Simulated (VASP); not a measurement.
# SiAu3 (P1) in VASP: single point with PBE

Aim: the single point of SiAu3 with PBE.

All numbers are computed with VASP 6.6.1; they aren't measurements. Logs are shortened: lines on timing, memory, paths and dates and some standing lists are left out, and cuts for length are marked.

### Step 1. The cell of the first run

The typed cell holds 4 atoms: a = 4.623 Å, b = 4.635 Å, c = 4.535 Å, α = 59.20°, β = 60.67°, γ = 60.04°.

### Step 2. Single point, PBE

Input file POSCAR:

```
SiAu3
1.0
   -0.0310200000      3.2353600000      3.3020500000
    3.2821600000     -0.0015800000      3.2726200000
    3.2444000000      3.1681700000      0.0361800000
Si Au
1 3
Direct
    0.9859200000      0.9826800000      0.0037400000
    0.2263900000      0.2537100000      0.2500400000
    0.7460000000      0.7320000000      0.7510200000
    0.4933100000      0.5089800000      0.4969000000
```

Input file INCAR.step1:

```
PREC = Accurate
ENCUT = 400
EDIFF = 1E-6
ISMEAR = 1
SIGMA = 0.1
LREAL = False
LASPH = True
NELM = 120
ALGO = Normal
ISIF = 2
LWAVE = False
LCHARG = True
LMAXMIX = 4
GGA = PE
NBANDS = 26
GGA_COMPAT = False
NEDOS = 2001
LORBIT = 11
```

Input file KPOINTS.step1:

```
regular mesh
0
Gamma
  5 5 5
```

Input file INCAR.step2:

```
PREC = Accurate
ENCUT = 400
EDIFF = 1E-6
ISMEAR = -5
SIGMA = 0.1
LREAL = False
LASPH = True
NELM = 120
ALGO = Normal
ISIF = 2
LWAVE = False
LCHARG = False
LMAXMIX = 4
GGA = PE
LORBIT = 11
NEDOS = 2001
ICHARG = 11
GGA_COMPAT = False
```

Input file KPOINTS.step2:

```
regular mesh
0
Gamma
  8 8 8
```

Potentials or basis: VASP PAW PBE potentials, release 64 (Si, Au).

Launch:

```
> cat potpaw_PBE.64/Si/POTCAR potpaw_PBE.64/Au/POTCAR > POTCAR
> cp INCAR.step1 INCAR
> cp KPOINTS.step1 KPOINTS
> mpirun -np 1 vasp_std > vasp.out
> cp INCAR.step2 INCAR
> cp KPOINTS.step2 KPOINTS
> mpirun -np 1 vasp_std > vasp.out
```

OUTCAR:

```text
PREC = Accurate
   ENCUT = 400
   EDIFF = 1E-6
   ISMEAR = -5
   LREAL = False
   LASPH = True
   NELM = 120
   ISIF = 2
   GGA = PE
   LORBIT = 11
   ICHARG = 11

 ion  position               nearest neighbor table
   1  0.986  0.983  0.004-   2 2.74   3 2.76   2 2.79   3 2.79   3 2.82   2 2.85   2 2.89   3 2.89
                             4 3.16   4 3.20   4 3.21   4 3.22   4 3.34
   2  0.226  0.254  0.250-   1 2.74   1 2.79   4 2.79   4 2.79   4 2.80   1 2.85   4 2.89   1 2.89
                             3 3.14   3 3.21   3 3.27   3 3.27   3 3.28   3 3.35
   3  0.746  0.732  0.751-   4 2.74   4 2.76   1 2.76   1 2.79   1 2.82   4 2.84   1 2.89   4 2.92
                             2 3.14   2 3.21   2 3.27   2 3.27   2 3.28   2 3.35
   4  0.493  0.509  0.497-   3 2.74   3 2.76   2 2.79   2 2.79   2 2.80   3 2.84   2 2.89   3 2.92
                             1 3.16   1 3.20   1 3.21   1 3.22   1 3.34

  LATTYP: Found a triclinic cell.
 ALAT       =     4.6258834323
 B/A-ratio  =     2.4658095362
 C/A-ratio  =     0.9793293057
 COS(alpha) =     0.0072264073
 COS(beta)  =     0.4883044316
 COS(gamma) =     0.8275791606

  Lattice vectors:

 A1 = (   3.2754200000,  -0.0671900000,  -3.2658700000)
 A2 = (   6.6196200000,  -6.5394900000,  -6.5973500000)
 A3 = (  -0.0377600000,   3.1697500000,  -3.2364400000)

Analysis of symmetry for initial positions (statically):
=====================================================================
 Subroutine PRICEL returns:
 Original cell was already a primitive cell.

 Routine SETGRP: Setting up the symmetry group for a
 triclinic supercell.

 Subroutine GETGRP returns: Found  1 space group operations
 (whereof  1 operations were pure point group operations)
 out of a pool of  2 trial point group operations.

The static configuration has the point symmetry C_1 .

Analysis of symmetry for dynamics (positions and initial velocities):
=====================================================================
 Subroutine PRICEL returns:
 Original cell was already a primitive cell.

 Routine SETGRP: Setting up the symmetry group for a
 triclinic supercell.

 Subroutine GETGRP returns: Found  1 space group operations
 (whereof  1 operations were pure point group operations)
 out of a pool of  2 trial point group operations.

The dynamic configuration has the point symmetry C_1 .

 Subroutine INISYM returns: Found  1 space group operations
 (whereof  1 operations are pure point group operations),
 and found     1 'primitive' translations

----------------------------------------------------------------------------------------

                                     Primitive cell

  volume of cell :      68.6426

  direct lattice vectors                    reciprocal lattice vectors
    -0.031020000  3.235360000  3.302050000    -0.151047278  0.152950851  0.151561439
     3.282160000 -0.001580000  3.272620000     0.150699487 -0.156088168  0.154351422
     3.244400000  3.168170000  0.036180000     0.154325818  0.159367179 -0.154698751

  length of vectors
     4.622991539  4.634934565  4.534836436     0.263021126  0.266267184  0.270455282

  position of ions in fractional coordinates (direct lattice)
     0.985920000  0.982680000  0.003740000
     0.226390000  0.253710000  0.250040000
     0.746000000  0.732000000  0.751020000
     0.493310000  0.508980000  0.496900000

  ion indices of the primitive-cell ions
   primitive index   ion index
                 1           1
                 2           2
                 3           3
                 4           4

----------------------------------------------------------------------------------------

 KPOINTS: regular mesh

Automatic generation of k-mesh.
 Grid dimensions read from file:
 generate k-points for:    8    8    8

 Generating k-lattice:

  Cartesian coordinates                     Fractional coordinates (reciprocal lattice)
    -0.018880910  0.019118856  0.018945180     0.125000000  0.000000000 -0.000000000
     0.018837436 -0.019511021  0.019293928     0.000000000  0.125000000 -0.000000000
     0.019290727  0.019920897 -0.019337344     0.000000000  0.000000000  0.125000000

  Length of vectors
     0.032877641  0.033283398  0.033806910

  Shift w.r.t. Gamma in fractional coordinates (k-lattice)
     0.000000000  0.000000000  0.000000000

 TETIRR: Found   1536 inequivalent tetrahedra from     3072

 Subroutine IBZKPT returns following result:
 ===========================================

 Found    260 irreducible k-points:

 Following reciprocal coordinates:
            Coordinates               Weight
  0.000000  0.000000  0.000000      1.000000
  0.125000  0.000000 -0.000000      2.000000
  0.250000  0.000000 -0.000000      2.000000
  0.375000  0.000000 -0.000000      2.000000
  0.500000  0.000000 -0.000000      1.000000
  0.000000  0.125000  0.000000      2.000000
[... 16 lines left out ...]
  0.125000  0.375000 -0.000000      2.000000
  0.250000  0.375000 -0.000000      2.000000
 [... further k-points ...]
   k-points           NKPTS =    260   k-points in BZ     NKDIM =    260   number of bands    NBANDS=     22
   number of dos      NEDOS =   2001   number of ions     NIONS =      4
   total plane-waves  NPLWV =  27000
   dimension x,y,z NGX =    30 NGY =   30 NGZ =   30
   dimension x,y,z NGXF=    60 NGYF=   60 NGZF=   60
   ions per type =               1   3
   NGX,Y,Z   is equivalent  to a cutoff of  10.79, 10.76, 11.00 a.u.
   NGXF,Y,Z  is equivalent  to a cutoff of  21.58, 21.52, 22.00 a.u.
 SYSTEM =  unknown system
   PREC   = accura    normal or accurate (medium, high low for compatibility)
   ISTART =      0    job   : 0-new  1-cont  2-samecut
   ICHARG =     11    charge: 1-file 2-atom 10-const
   ISPIN  =      1    spin polarized calculation?
   LNONCOLLINEAR =      F non collinear calculations
   LSORBIT =      F    spin-orbit coupling
   LASPH  =      T    aspherical Exc in radial PAW
   ENCUT  =  400.0 eV  29.40 Ry    5.42 a.u.   7.54  7.56  7.40*2*pi/ulx,y,z
   NELM   =    120;   NELMIN=  2; NELMDL=  0     # of ELM steps
   EDIFF  = 0.1E-05   stopping-criterion for ELM
   LREAL  =      F    real-space projection
[... 7 lines left out ...]
   TEBEG  =    0.0;   TEEND  =   0.0 temperature during run
   PSTRESS=    0.0 pullay stress
   NELECT =      37.0000    total number of electrons
   NUPDOWN=      -1.0000    fix difference up-down
   EMIN   =  10.00;   EMAX   =-10.00  energy-range for DOS
   EFERMI =   0.00;   METHOD = LEGACY
   ISMEAR =    -5;   SIGMA  =   0.10  broadening in eV -4-tet -1-fermi 0-gaus
   EFERMI_NEDOS =   21; number of points for ismear=-14 and -15
   IALGO  =     38    algorithm
   IMIX   =      4    mixing-type and parameters
     AMIX     =   0.40;   BMIX     =  1.00
     AMIX_MAG =   1.60;   BMIX_MAG =  1.00
  volume/ion in A,a.u.               =      17.16       115.81
  Fermi-wavevector in a.u.,A,eV,Ry     =   1.332327  2.517733 24.151644  1.775096
  Thomas-Fermi vector in A             =   2.461270
   LORBIT       =     11    0 simple, 1 ext, 2 COOP (PROOUT), +10 PAW based schemes
   GGA     = PE    functional components
   LHFCALC =     F    Hartree Fock is set to
   AEXX    =    0.0000 exact exchange contribution
   IVDW    =     0    specifies the selected vdW correction
   LEPSILON=     F    determine dielectric tensor
   LRPA    =     F    only Hartree local field effects (RPA)
 non-spin polarized calculation
 Fermi weights with tetrahedron method with Bloechl corrections
  energy-cutoff  :      400.00
  volume of cell :       68.64
 maximum number of plane-waves:      1266

 number of electron      37.0000000 magnetization

 Free energy of the ion-electron system (eV)
  ---------------------------------------------------
  ext. energy  EPLUGINS =         0.00000000
  ---------------------------------------------------
  free energy    TOTEN  =       -14.40433376 eV

  energy without entropy =      -14.40433376  energy(sigma->0) =      -14.40433376

 E-fermi :   9.3309     XC(G=0): -12.1381

 val. band max:        9.5781450946   @ k =   0.2500  -0.0000   0.2500
 cond. band min:       9.0941921964   @ k =  -0.1250   0.2500   0.1250
 fundamental gap:     -0.4839528981
 Fermi energy:         9.3309429343

 k-point     1 :       0.0000    0.0000    0.0000
  band No.  band energies     occupation
      1      -1.8676      2.00000
      2       2.7974      2.00000
      3       2.8203      2.00000
      4       3.0563      2.00000
      5       3.0903      2.00000
      6       3.1350      2.00000
[... 14 lines left out ...]
     21      11.9651      0.00000
     22      13.2872      0.00000

 k-point     2 :       0.1250    0.0000   -0.0000
  band No.  band energies     occupation
      1      -1.6903      2.00000
      2       2.7471      2.00000
      3       2.7889      2.00000
      4       2.9329      2.00000
      5       3.2037      2.00000
      6       3.2252      2.00000
[... 14 lines left out ...]
     21      11.6203      0.00000
     22      13.1026      0.00000

 k-point     3 :       0.2500    0.0000   -0.0000
  band No.  band energies     occupation
      1      -1.1868      2.00000
      2       2.5088      2.00000
      3       2.8217      2.00000
      4       2.8502      2.00000
      5       3.3721      2.00000
      6       3.4205      2.00000
[... 14 lines left out ...]
     21      11.8680      0.00000
     22      12.8283      0.00000
[... 476 lines left out ...]
 k-point    23 :       0.1250    0.3750   -0.0000
  band No.  band energies     occupation
      1      -0.5358      2.00000
      2       1.9387      2.00000
      3       3.0114      2.00000
      4       3.1493      2.00000
      5       3.3759      2.00000
      6       3.4179      2.00000
[... 14 lines left out ...]
     21      12.1811      0.00000
     22      12.9612      0.00000

 k-point    24 :       0.2500    0.3750   -0.0000
  band No.  band energies     occupation
      1      -0.4018      2.00000
      2       1.7092      2.00000
      3       2.9855      2.00000
      4       3.2750      2.00000
      5       3.3490      2.00000
      6       3.4295      2.00000
[... 14 lines left out ...]
     21      11.3455      0.00000
     22      13.6572      0.00000

 [... further k-points ...]
[... 5 lines left out ...]
  --------------------------------------------------------------------------------------
  -------------------------------------------------------------------------------------
  Total        1.8308748      1.6381200      1.6945451      0.2817984      0.2154908     -0.3792753
  in kB       42.7342097     38.2351446     39.5521567      6.5774199      5.0297436     -8.8526150
  external PRESSURE =      40.1738370 kB  Pullay stress =       0.0000000 kB

 VOLUME and BASIS-vectors are now :
 -----------------------------------------------------------------------------
  energy-cutoff  :      400.00
  volume of cell :       68.64
      direct lattice vectors                 reciprocal lattice vectors
    -0.031020000  3.235360000  3.302050000    -0.151047278  0.152950851  0.151561439
     3.282160000 -0.001580000  3.272620000     0.150699487 -0.156088168  0.154351422
     3.244400000  3.168170000  0.036180000     0.154325818  0.159367179 -0.154698751

 POSITION                                       TOTAL-FORCE (eV/Angst)
 -----------------------------------------------------------------------------------
      3.20686      3.20010      6.47163         0.005551     -0.015341      0.013420
      1.63692      1.52422      1.58689         0.019616      0.253695      0.090743
      4.81601      4.79178      4.88606         0.193541     -0.105811      0.388825
      3.26739      3.16949      3.31261        -0.218708     -0.132544     -0.492988
 -----------------------------------------------------------------------------------
    total drift:                                0.013824      0.001067      0.019029

  FREE ENERGIE OF THE ION-ELECTRON SYSTEM (eV)
  ---------------------------------------------------
  free  energy   TOTEN  =       -14.4043337588 eV

  energy  without entropy=      -14.4043337588  energy(sigma->0) =      -14.40433376

 total charge

# of ion       s       p       d       tot
------------------------------------------
    1        0.875   0.600   0.000   1.474
    2        0.594   0.355   8.721   9.670
    3        0.595   0.356   8.722   9.673
    4        0.543   0.368   8.775   9.686
--------------------------------------------------
tot          2.607   1.678  26.218  30.504
```

It took 2.6 min on 1 thread of Intel Xeon (Emerald Rapids), shared host; peak memory 0.34 GiB.

What came out:

```yaml
Valence_electrons_inside_the_program's_atomic_spheres: Si 1.47; Au 9.67, 9.69 (each value once)
```

Caveat: spin-orbit coupling is left out, which moves the levels of the heavy elements.
